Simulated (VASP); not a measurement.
Set up this calculation in VASP 6.6.1, as the native input.

* Task: single point
* Functional: PBEsol
* Potentials or basis: VASP PAW PBE potentials, release 64 (Cu_sv_GW, O)
* Cutoff: 820 eV
* k mesh: 14 × 14 × 8
* Occupations: gaussian, width 0.1 eV
* Spin: no spin polarisation
* Dipole correction: no
* Further INCAR settings: ALGO = Normal; EDIFF = 1e-06; NBANDS = 33

The structure of CuO lies in POSCAR:

```
CuO
1.0
    1.9820349006     -1.9885754307      0.0000000000
    1.9820349006      1.9885754307      0.0000000000
    0.0000000000      0.0000000000      5.0860930583
Cu O
2 2
Direct
    0.0000000000      0.5000000000      0.0000000000
    0.5000000000      0.0000000000      0.5000000000
    0.5000000000      0.5000000000      0.2500000000
    0.5000000000      0.5000000000      0.7500000000
```

These files were run (other wordings do the same):

INCAR

```
  PREC = Accurate
  ENCUT = 820
  EDIFF = 1E-6
  ISMEAR = 0
  SIGMA = 0.1
  LREAL = F
  LASPH = T
  NELM = 120
  ALGO = Normal
  ISIF = 2
  LWAVE = F
  LCHARG = T
  GGA = PS
  LELF = T
  LVHAR = T
  NBANDS = 33
  GGA_COMPAT = F
```

KPOINTS

```
regular mesh
0
Gamma
  14 14 8
```

Potentials or basis: VASP PAW PBE potentials, release 64 (Cu_sv_GW, O).

Launch:

```bash
$ cat potpaw_PBE.64/Cu_sv_GW/POTCAR potpaw_PBE.64/O/POTCAR > POTCAR
$ mpirun -np 1 vasp_std > vasp.out
```

It gave:

The pressure is 10.0 GPa and the band gap on the k mesh is zero (bands 25 and 26 overlap by 1.20 eV).

Caveat: the cell stands under pressure; the PAW data sets were made with another functional, which shifts forces and pressure a little; semilocal functionals often make such compounds metallic where correlation or magnetic order opens a gap, which also shifts bond lengths.

Run time: 14 min on 1 thread of Intel(R) Xeon(R) Platinum 8488C (Sapphire Rapids), on a shared host, peak memory 0.74 GiB.
